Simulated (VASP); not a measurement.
# BAs in VASP: single point with PBE+D3(BJ)

Aim: the single point of BAs with PBE+D3(BJ).

Everything below comes from runs of VASP 6.6.1. Logs are shortened: lines on timing, memory, paths and dates and some standing lists are left out, and cuts for length are marked.

### Step 1. The cell of the first run

The cell holds a slab with vacuum, 8 atoms: a = 6.817 Å, b = 6.817 Å, c = 20.980 Å, α = 90.00°, β = 90.00°, γ = 120.00°.

### Step 2. Single point, PBE+D3(BJ)

Input file INCAR:

```
PREC     = Accurate       # precision mode
ENCUT    = 420            # plane-wave cutoff, eV
EDIFF    = 1E-6           # SCF threshold, eV
ISMEAR   = 0              # smearing method
SIGMA    = 0.04           # smearing width, eV
LREAL    = F              # projectors in reciprocal space
LASPH    = T              # aspherical terms in the spheres
NELM     = 120            # most SCF steps
ALGO     = Normal         # electronic algorithm
ISIF     = 2              # what is computed and relaxed
LWAVE    = F              # write WAVECAR
LCHARG   = F              # write CHGCAR
LDIPOL   = T            
IDIPOL   = 3            
DIPOL    = 0.5 0.5 0.653
GGA      = PE             # functional
IVDW     = 12             # dispersion correction
NBANDS   = 26             # bands
GGA_COMPAT= F            
NELMDL   = -8
```

Input file KPOINTS:

```
Automatic mesh
0
Gamma
  6 6 1
```

Input file POSCAR:

```
BAs
1.0
    0.0000000000      6.8165470362      0.0000000000
   -5.9033028995     -3.4082735181      0.0000000000
    0.0000000000      0.0000000000     20.9800000000
B As
4 4
Direct
    0.1666666667      0.3333333333      0.6531712808
    0.1667527188      0.8333501975      0.6532037728
    0.6666996852      0.3333086276      0.6535141161
    0.6666798123      0.8332632084      0.6531839301
    0.3335451883      0.1661041621      0.6527792813
    0.3333558722      0.6666513017      0.6510577531
    0.8339026212      0.1673498097      0.6527458388
    0.8326578687      0.6664810239      0.6527709791
```

Potentials or basis: VASP PAW PBE potentials, release 64 (B, As).

Launch:

```sh
$ cat potpaw_PBE.64/B/POTCAR potpaw_PBE.64/As/POTCAR > POTCAR
$ mpirun -np 1 vasp_std > vasp.out
```

OUTCAR:

```text
PREC = Accurate
   ENCUT = 420
   EDIFF = 1E-6
   ISMEAR = 0
   LREAL = F
   LASPH = T
   NELM = 120
   ISIF = 2
   GGA = PE
   IVDW = 12
   NELMDL = -8
 IVDW          = 12

 ion  position               nearest neighbor table
   1  0.167  0.333  0.653-   7 1.96   6 1.97   5 1.97
   2  0.167  0.833  0.653-   5 1.96   6 1.97   8 1.97
   3  0.667  0.333  0.654-   5 1.97   7 1.97   8 1.97
   4  0.667  0.833  0.653-   8 1.96   6 1.97   7 1.97
   5  0.334  0.166  0.653-   2 1.96   3 1.97   1 1.97
   6  0.333  0.667  0.651-   2 1.97   1 1.97   4 1.97
   7  0.834  0.167  0.653-   1 1.96   3 1.97   4 1.97
   8  0.833  0.666  0.653-   4 1.96   3 1.97   2 1.97

  LATTYP: Found a hexagonal cell.
 ALAT       =     6.8165470362
 C/A-ratio  =     3.0778046258

  Lattice vectors:

 A1 = (   0.0000000000,   6.8165470362,   0.0000000000)
 A2 = (  -5.9033028995,  -3.4082735181,   0.0000000000)
 A3 = (   0.0000000000,   0.0000000000,  20.9800000000)

Analysis of symmetry for initial positions (statically):
=====================================================================
 Subroutine PRICEL returns:
 Original cell was already a primitive cell.

 Routine SETGRP: Setting up the symmetry group for a
 hexagonal supercell.

 Subroutine GETGRP returns: Found  1 space group operations
 (whereof  1 operations were pure point group operations)
 out of a pool of 24 trial point group operations.

The static configuration has the point symmetry C_1 .

Analysis of symmetry for dynamics (positions and initial velocities):
=====================================================================
 Subroutine PRICEL returns:
 Original cell was already a primitive cell.

 Routine SETGRP: Setting up the symmetry group for a
 hexagonal supercell.

 Subroutine GETGRP returns: Found  1 space group operations
 (whereof  1 operations were pure point group operations)
 out of a pool of 24 trial point group operations.

The dynamic configuration has the point symmetry C_1 .

 Subroutine INISYM returns: Found  1 space group operations
 (whereof  1 operations are pure point group operations),
 and found     1 'primitive' translations

----------------------------------------------------------------------------------------

                                     Primitive cell

  volume of cell :     844.2382

  direct lattice vectors                    reciprocal lattice vectors
     0.000000000  6.816547036  0.000000000    -0.084698347  0.146701841  0.000000000
[... 108 lines left out ...]
   ISMEAR =     0;   SIGMA  =   0.04  broadening in eV -4-tet -1-fermi 0-gaus
   EFERMI_NEDOS =   21; number of points for ismear=-14 and -15
   IALGO  =     38    algorithm
   IMIX   =      4    mixing-type and parameters
     AMIX     =   0.40;   BMIX     =  1.00
     AMIX_MAG =   1.60;   BMIX_MAG =  1.00
  volume/ion in A,a.u.               =     105.53       712.15
  Fermi-wavevector in a.u.,A,eV,Ry     =   0.549925  1.039207  4.114634  0.302417
  Thomas-Fermi vector in A             =   1.581268
   LORBIT       =      0    0 simple, 1 ext, 2 COOP (PROOUT), +10 PAW based schemes
   GGA     = PE    functional components
   LHFCALC =     F    Hartree Fock is set to
   AEXX    =    0.0000 exact exchange contribution
   IVDW    =    12    specifies the selected vdW correction
   LEPSILON=     F    determine dielectric tensor
   LRPA    =     F    only Hartree local field effects (RPA)
 non-spin polarized calculation
 Gauss-broadening in eV      SIGMA  =   0.04
  energy-cutoff  :      420.00
  volume of cell :      844.24
 maximum number of plane-waves:     16532
 NGX is ok and might be reduce to    48
   NGX = 23   NGY = 23   NGZ = 71

 dipolmoment           0.000000      0.000000     -0.000003 electrons x Angstroem

 number of electron      31.9999994 magnetization

 dipolmoment           0.000000      0.000000      0.003314 electrons x Angstroem

 Free energy of the ion-electron system (eV)
  ---------------------------------------------------
  ext. energy  EPLUGINS =         0.00000000
  ---------------------------------------------------
  free energy    TOTEN  =       -42.55995610 eV

  energy without entropy =      -42.55995610  energy(sigma->0) =      -42.55995610

 E-fermi :  -3.3710     XC(G=0):  -2.0531

 val. band max:       -3.5474872586   @ k =   0.3333   0.3333   0.0000
 cond. band min:      -2.7824845143   @ k =   0.3333   0.3333   0.0000
 fundamental gap:      0.7650027443
 Fermi energy:        -3.3710230427

 k-point     1 :       0.0000    0.0000    0.0000
  band No.  band energies     occupation
      1     -17.2492      2.00000
      2     -14.9114      2.00000
      3     -14.9113      2.00000
      4     -14.9106      2.00000
      5     -11.6823      2.00000
      6     -11.6794      2.00000
[... 569 lines left out ...]
     25       1.5225      0.00000
     26       1.5297      0.00000

------------------------ aborting loop because EDIFF is reached ----------------------------------------

 vacuum level on the upper side and lower side of the slab       (xc-potential included)        -0.116        -0.132

 Edisp (eV)   -1.02895

 E8    (eV) :    -0.4369

  FORCE on cell =-STRESS in cart. coord.  units (eV):
  Direction    XX          YY          ZZ          XY          YZ          ZX
  --------------------------------------------------------------------------------------
  -------------------------------------------------------------------------------------
  Total      -3.10116    -3.10166    -0.02974     0.00008    -0.00010    -0.00006
  in kB      -5.88531    -5.88627    -0.05645     0.00016    -0.00020    -0.00012
  external pressure =       -3.94 kB  Pullay stress =        0.00 kB

 VOLUME and BASIS-vectors are now :
 -----------------------------------------------------------------------------
  energy-cutoff  :      420.00
  volume of cell :      844.24
      direct lattice vectors                 reciprocal lattice vectors
     0.000000000  6.816547036  0.000000000    -0.084698347  0.146701841  0.000000000
    -5.903302899 -3.408273518  0.000000000    -0.169396695  0.000000000  0.000000000
     0.000000000  0.000000000 20.980000000     0.000000000  0.000000000  0.047664442

 POSITION                                       TOTAL-FORCE (eV/Angst)
 -----------------------------------------------------------------------------------
     -1.96777      0.00000     13.70353         0.001189      0.079815     -0.018306
     -4.91952     -1.70361     13.70422         0.068522     -0.041041     -0.020826
     -1.96762      3.40858     13.71073        -0.001044      0.000445     -0.036942
     -4.91901      1.70447     13.70380        -0.068243     -0.039550     -0.019424
     -0.98056      1.70750     13.69531        -0.070982     -0.077143      0.013067
     -3.93544      0.00021     13.65919         0.000584      0.001777      0.055229
     -0.98792      5.11396     13.69461         0.099429     -0.022534      0.013826
     -3.93444      3.40430     13.69514        -0.029456      0.098230      0.013376
 -----------------------------------------------------------------------------------
    total drift:                                0.000012      0.000023     -0.000544

  FREE ENERGIE OF THE ION-ELECTRON SYSTEM (eV)
  ---------------------------------------------------
  free  energy   TOTEN  =       -43.5889034188 eV

  energy  without entropy=      -43.5889034188  energy(sigma->0) =      -43.58890342

 vacuum level on the upper side and lower side of the slab         1.307         1.290
```

It took 13 min on 1 thread of Oxide Virtual Turin-like, shared host; peak memory 0.76 GiB.

Results:

```
Free energy                : -43.5889 eV
Largest force              : 0.106 eV/Å
Band gap on the k mesh     : 0.77 eV
Dispersion energy per atom : -0.129 eV
```

Forces on the atoms (eV/Å):
```
B    0.001  0.080 -0.018
B    0.069 -0.041 -0.021
B   -0.001  0.000 -0.037
B   -0.068 -0.040 -0.019
As  -0.071 -0.077  0.013
As   0.001  0.002  0.055
As   0.099 -0.023  0.014
As  -0.029  0.098  0.013
```

Levels at points of the mesh, in eV from the valence-band top:
| k point | band 13 | band 14 | band 15 | band 16 | band 17 | band 18 | band 19 | band 20 |
| --- | --- | --- | --- | --- | --- | --- | --- | --- |
| (0.00, 0.00, 0.00) | -1.54 | -1.02 | -1.01 | -1.01 | 1.45 | 1.45 | 1.45 | 2.41 |
| (0.50, 0.00, 0.00) | -2.75 | -2.74 | -1.20 | -1.18 | 2.03 | 2.05 | 3.10 | 3.11 |
| (0.00, 0.50, 0.00) | -2.75 | -2.74 | -1.20 | -1.18 | 2.03 | 2.05 | 3.10 | 3.11 |
| (0.50, 0.50, 0.00) | -2.75 | -2.74 | -1.20 | -1.18 | 2.03 | 2.05 | 3.10 | 3.11 |

Caveat: semilocal functionals underestimate gaps, and a narrow one can read as zero.
